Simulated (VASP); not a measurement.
# Ag (Im-3m) in VASP: elastic constants with PBE

Aim: the elastic constants of Ag with PBE.

Program: VASP 6.6.1. These are calculated values, not measurements. Logs are shortened: lines on timing, memory, paths and dates and some standing lists are left out, and cuts for length are marked.

### Step 1. The cell of the first run

It takes space group Im-3m (No. 229, cubic). The conventional cell has a = 3.222 Å, b = 3.222 Å, c = 3.222 Å, α = 90.00°, β = 90.00°, γ = 90.00°. Ag (site symmetry m-3m) has 14 Ag at 2.79 to 3.22 Å within 3.7 Å.

This isn't the form of Ag at room conditions, which is fcc.

### Step 2. Elastic constants, PBE

INCAR

```
ALGO = Normal ; EDIFF = 1E-8
ENCUT = 600 ; GGA = PE
IBRION = 6 ; ISIF = 3
ISMEAR = -1 ; LASPH = True
LCHARG = True ; LREAL = False
LWAVE = False ; NELM = 100
NFREE = 2 ; NSW = 1
POTIM = 0.015 ; PREC = Accurate
SIGMA = 0.15
```

KPOINTS

```
k-points
0
Gamma
  20 20 20
```

POSCAR

```
Ag
1.0
   -1.6107888203      1.6107888203      1.6107888203
    1.6107888203     -1.6107888203      1.6107888203
    1.6107888203      1.6107888203     -1.6107888203
Ag
1
Direct
    0.0000000000      0.0000000000      0.0000000000
```

Potentials or basis: VASP PAW PBE potentials, release 64 (Ag).

The run is started by

```
> cat potpaw_PBE.64/Ag/POTCAR > POTCAR
> mpirun -np 1 vasp_std > vasp.out
```

OUTCAR:

```text
EDIFF = 1E-8
   ENCUT = 600
   GGA = PE
   IBRION = 6
   ISIF = 3
   ISMEAR = -1
   LASPH = True
   LREAL = False
   NELM = 100
   NFREE = 2
   NSW = 1
   POTIM = 0.015
   PREC = Accurate

 ion  position               nearest neighbor table
   1  0.000  0.000  0.000-

  LATTYP: Found a body centered cubic cell.
 ALAT       =     3.2215776406

  Lattice vectors:

 A1 = (  -1.6107888203,   1.6107888203,   1.6107888203)
 A2 = (   1.6107888203,  -1.6107888203,   1.6107888203)
 A3 = (   1.6107888203,   1.6107888203,  -1.6107888203)

Analysis of symmetry for initial positions (statically):
=====================================================================
 Subroutine PRICEL returns:
 Original cell was already a primitive cell.

 Routine SETGRP: Setting up the symmetry group for a
 body centered cubic supercell.

 Subroutine GETGRP returns: Found 48 space group operations
 (whereof 48 operations were pure point group operations)
 out of a pool of 48 trial point group operations.

The static configuration has the point symmetry O_h .

Analysis of symmetry for dynamics (positions and initial velocities):
=====================================================================
 Subroutine PRICEL returns:
 Original cell was already a primitive cell.

 Routine SETGRP: Setting up the symmetry group for a
 body centered cubic supercell.

 Subroutine GETGRP returns: Found 48 space group operations
 (whereof 48 operations were pure point group operations)
 out of a pool of 48 trial point group operations.

The dynamic configuration has the point symmetry O_h .

 Subroutine INISYM returns: Found 48 space group operations
 (whereof 48 operations are pure point group operations),
 and found     1 'primitive' translations

----------------------------------------------------------------------------------------

                                     Primitive cell

  volume of cell :      16.7177

  direct lattice vectors                    reciprocal lattice vectors
    -1.610788820  1.610788820  1.610788820     0.000000000  0.310406922  0.310406922
     1.610788820 -1.610788820  1.610788820     0.310406922  0.000000000  0.310406922
     1.610788820  1.610788820 -1.610788820     0.310406922  0.310406922  0.000000000

  length of vectors
     2.789968077  2.789968077  2.789968077     0.438981679  0.438981679  0.438981679

  position of ions in fractional coordinates (direct lattice)
     0.000000000  0.000000000  0.000000000

  ion indices of the primitive-cell ions
   primitive index   ion index
                 1           1

----------------------------------------------------------------------------------------

 KPOINTS: k-points

Automatic generation of k-mesh.
 Grid dimensions read from file:
 generate k-points for:   20   20   20

 Generating k-lattice:

  Cartesian coordinates                     Fractional coordinates (reciprocal lattice)
     0.000000000  0.015520346  0.015520346     0.050000000  0.000000000  0.000000000
     0.015520346  0.000000000  0.015520346     0.000000000  0.050000000  0.000000000
     0.015520346  0.015520346  0.000000000     0.000000000  0.000000000  0.050000000

  Length of vectors
     0.021949084  0.021949084  0.021949084

  Shift w.r.t. Gamma in fractional coordinates (k-lattice)
     0.000000000  0.000000000  0.000000000

 Subroutine IBZKPT returns following result:
 ===========================================

 Found    256 irreducible k-points:

 Following reciprocal coordinates:
            Coordinates               Weight
  0.000000  0.000000  0.000000      1.000000
  0.050000  0.000000  0.000000     12.000000
  0.100000  0.000000  0.000000     12.000000
  0.150000  0.000000  0.000000     12.000000
  0.200000  0.000000  0.000000     12.000000
  0.250000  0.000000  0.000000     12.000000
[... 16 lines left out ...]
  0.200000  0.100000  0.000000     48.000000
  0.250000  0.100000  0.000000     48.000000
 [... further k-points ...]
   k-points           NKPTS =    256   k-points in BZ     NKDIM =    256   number of bands    NBANDS=      9
[... 22 lines left out ...]
   NFREE  =      2    steps in history (QN), initial steepest desc. (CG)
   ISIF   =      3    stress and relaxation
   ISYM   =      2    0-nonsym 1-usesym 2-fastsym
   POTIM  = 0.0150    time-step for ionic-motion
   TEBEG  =    0.0;   TEEND  =   0.0 temperature during run
   PSTRESS=    0.0 pullay stress
   NELECT =      11.0000    total number of electrons
   NUPDOWN=      -1.0000    fix difference up-down
   EMIN   =  10.00;   EMAX   =-10.00  energy-range for DOS
   EFERMI =   0.00;   METHOD = LEGACY
   ISMEAR =    -1;   SIGMA  =   0.15  broadening in eV -4-tet -1-fermi 0-gaus
   EFERMI_NEDOS =   21; number of points for ismear=-14 and -15
   IALGO  =     38    algorithm
   IMIX   =      4    mixing-type and parameters
     AMIX     =   0.40;   BMIX     =  1.00
     AMIX_MAG =   1.60;   BMIX_MAG =  1.00
  volume/ion in A,a.u.               =      16.72       112.82
  Fermi-wavevector in a.u.,A,eV,Ry     =   1.423903  2.690787 27.585815  2.027500
  Thomas-Fermi vector in A             =   2.544451
   LORBIT       =      0    0 simple, 1 ext, 2 COOP (PROOUT), +10 PAW based schemes
   GGA     = PE    functional components
   LHFCALC =     F    Hartree Fock is set to
   AEXX    =    0.0000 exact exchange contribution
   IVDW    =     0    specifies the selected vdW correction
   LEPSILON=     F    determine dielectric tensor
   LRPA    =     F    only Hartree local field effects (RPA)
 finite differences with symmetry
 non-spin polarized calculation
  energy-cutoff  :      600.00
  volume of cell :       16.72
 maximum number of plane-waves:       586
   NGX = 11   NGY = 11   NGZ = 11

--------------------------------------- Ionic step        1  -------------------------------------------

 number of electron      10.9999997 magnetization

 Free energy of the ion-electron system (eV)
  ---------------------------------------------------
  ext. energy  EPLUGINS =         0.00000000
  ---------------------------------------------------
  free energy    TOTEN  =        -2.66726843 eV

  energy without entropy =       -2.64438766  energy(sigma->0) =       -2.65582805

------------------------ aborting loop because EDIFF is reached ----------------------------------------

  FORCE on cell =-STRESS in cart. coord.  units (eV):
  Direction    XX          YY          ZZ          XY          YZ          ZX
  --------------------------------------------------------------------------------------
  -------------------------------------------------------------------------------------
  Total        0.8128706      0.8128706      0.8128706     -0.0000000      0.0000000      0.0000000
  in kB       77.9033566     77.9033566     77.9033566     -0.0000000      0.0000000      0.0000000
  external PRESSURE =      77.9033566 kB  Pullay stress =       0.0000000 kB
[... 86 lines left out ...]
  FREE ENERGIE OF THE ION-ELECTRON SYSTEM (eV)
  ---------------------------------------------------
  free  energy   TOTEN  =        -2.6536079625 eV

  energy  without entropy=       -2.6309356322  energy(sigma->0) =       -2.64227180

[... ionic steps 4 to 12 ...]

--------------------------------------- Ionic step       13  -------------------------------------------

 number of electron      10.9999998 magnetization

------------------------ aborting loop because EDIFF is reached ----------------------------------------
[... 65 lines left out ...]
--------------------------------------- Ionic step       15  -------------------------------------------

 number of electron      10.9999999 magnetization

 Free energy of the ion-electron system (eV)
  ---------------------------------------------------
  ext. energy  EPLUGINS =         0.00000000
  ---------------------------------------------------
  free energy    TOTEN  =        -2.66726915 eV

  energy without entropy =       -2.64438838  energy(sigma->0) =       -2.65582877

 E-fermi :   8.7426     XC(G=0): -12.3283

 val. band max:        8.7305811044   @ k =   0.3000   0.1500   0.0500
 cond. band min:       8.7621185280   @ k =   0.2500   0.2000   0.0500
 fundamental gap:      0.0315374236
 Fermi energy:         8.7425658312

 k-point     1 :       0.0000    0.0000    0.0000
  band No.  band energies     occupation
      1       0.8008      2.00000
      2       3.7074      2.00000
      3       3.7074      2.00000
      4       3.7074      2.00000
      5       5.0855      2.00000
      6       5.0855      2.00000
      7      26.7636      0.00000
      8      26.7636      0.00000
      9      26.7636      0.00000
[... 265 lines left out ...]
 k-point    24 :       0.2500    0.1000    0.0000
  band No.  band energies     occupation
      1       2.5602      2.00000
      2       3.2085      2.00000
      3       4.2405      2.00000
      4       4.8407      2.00000
      5       5.2085      2.00000
      6       5.9125      2.00000
      7      19.0538      0.00000
      8      22.5914      0.00000
      9      24.8875      0.00000

 [... further k-points ...]

------------------------ aborting loop because EDIFF is reached ----------------------------------------

  FORCE on cell =-STRESS in cart. coord.  units (eV):
  Direction    XX          YY          ZZ          XY          YZ          ZX
  --------------------------------------------------------------------------------------
  -------------------------------------------------------------------------------------
  Total        0.8128338      0.8128338      0.8128338      0.0000000      0.0000000     -0.0000000
  in kB       77.8998343     77.8998343     77.8998343      0.0000000      0.0000000     -0.0000000
  external PRESSURE =      77.8998343 kB  Pullay stress =       0.0000000 kB
[... 16 lines left out ...]
  FREE ENERGIE OF THE ION-ELECTRON SYSTEM (eV)
  ---------------------------------------------------
  free  energy   TOTEN  =        -2.6672691484 eV

  energy  without entropy=       -2.6443883830  energy(sigma->0) =       -2.65582877

 INTERNAL STRAIN TENSORS FROM STRAINED CELLS
 ============================================

 INTERNAL STRAIN TENSOR FOR ION    1 for displacements in x,y,z  (eV/Angst):
          X           Y           Z          XY          YZ          ZX
  --------------------------------------------------------------------------------
  x    -0.00000     0.00000    -0.00000     0.00000    -0.00000     0.00000
  y    -0.00000     0.00000     0.00000     0.00000     0.00000     0.00000
  z     0.00000     0.00000     0.00000     0.00000     0.00000    -0.00000

 INTERNAL STRAIN TENSORS FROM DISPLACED ATOMS
 ============================================

 INTERNAL STRAIN TENSOR FOR ION    1 for displacements in x,y,z  (eV/Angst):
          X           Y           Z          XY          YZ          ZX
  --------------------------------------------------------------------------------
  x     0.00000     0.00000     0.00000     0.00000     0.00000     0.00000
  y     0.00000     0.00000     0.00000     0.00000     0.00000     0.00000
  z     0.00000     0.00000     0.00000     0.00000     0.00000     0.00000

 Eigenvectors and eigenvalues of the dynamical matrix
 ----------------------------------------------------

   1 f/i=    0.000000 THz     0.000000 2PiTHz    0.000000 cm-1     0.000000 meV
             X         Y         Z           dx          dy          dz
      0.000000  0.000000  0.000000    -0.336440    0.941705    0.000000

   2 f/i=    0.000000 THz     0.000000 2PiTHz    0.000000 cm-1     0.000000 meV
             X         Y         Z           dx          dy          dz
      0.000000  0.000000  0.000000    -0.941705   -0.336440    0.000000

   3 f/i=    0.000000 THz     0.000000 2PiTHz    0.000000 cm-1     0.000000 meV
             X         Y         Z           dx          dy          dz
      0.000000  0.000000  0.000000     0.000000    0.000000    1.000000

--------------------------------------------------------------------------------------------------------

 ELASTIC MODULI CONTR FROM IONIC RELAXATION (kBar)
 Direction    XX          YY          ZZ          XY          YZ          ZX
 --------------------------------------------------------------------------------
 XX           0.0000      0.0000      0.0000      0.0000      0.0000      0.0000
 YY           0.0000      0.0000      0.0000      0.0000      0.0000      0.0000
 ZZ           0.0000      0.0000      0.0000      0.0000      0.0000      0.0000
 XY           0.0000      0.0000      0.0000      0.0000      0.0000      0.0000
 YZ           0.0000      0.0000      0.0000      0.0000      0.0000      0.0000
 ZX           0.0000      0.0000      0.0000      0.0000      0.0000      0.0000
 --------------------------------------------------------------------------------

 TOTAL ELASTIC MODULI (kBar)
 Direction    XX          YY          ZZ          XY          YZ          ZX
 --------------------------------------------------------------------------------
 XX        1143.9548   1276.3644   1276.3644     -0.0000      0.0000      0.0000
 YY        1276.3644   1143.9548   1276.3644      0.0000     -0.0000      0.0000
 ZZ        1276.3644   1276.3644   1143.9548      0.0000      0.0000     -0.0000
 XY          -0.0000      0.0000      0.0000    674.4154      0.0000      0.0000
 YZ           0.0000     -0.0000      0.0000      0.0000    674.4154      0.0000
 ZX           0.0000      0.0000     -0.0000      0.0000      0.0000    674.4154
 --------------------------------------------------------------------------------
```

Wall time 49 min (1 thread of Oxide Virtual Turin-like, shared host); peak memory 0.76 GiB.

What came out:

```
Elastic constants C11, C12, C44 : 122, 135, 67 GPa
Voigt bulk modulus              : 131 GPa
```

Elastic tensor in Voigt notation (GPa, in the Cartesian axes of the cell as first typed):
```
122 135 135   0   0   0
135 122 135   0   0   0
135 135 122   0   0   0
  0   0   0  67   0   0
  0   0   0   0  67   0
  0   0   0   0   0  67
```

Clamped-ion elastic tensor (GPa):
```
122 135 135   0   0   0
135 122 135   0   0   0
135 135 122   0   0   0
  0   0   0  67   0   0
  0   0   0   0  67   0
  0   0   0   0   0  67
```

Pressure term: the cell is under a pressure of 7.8 GPa, the mean of the first three numbers on OUTCAR's first "in kB" line. By the convention of its IBRION = 6 tables, VASP leaves the pressure out of the nine constants of the upper-left block (C11, C12, …, C33). The slopes of stress against strain, which give the moduli and decide stability, include it. So 7.8 GPa was added to those nine, and the others, such as C44, are unchanged. That makes C11 122 GPa in place of 114, and the Voigt bulk modulus 131 GPa in place of 123. The table in the OUTCAR excerpt is as VASP printed it.

Caveat: the cell is under stress, which shifts elastic constants; the elastic tensor has a negative eigenvalue, so either the cell is unstable as it stands or the mesh is too thin.
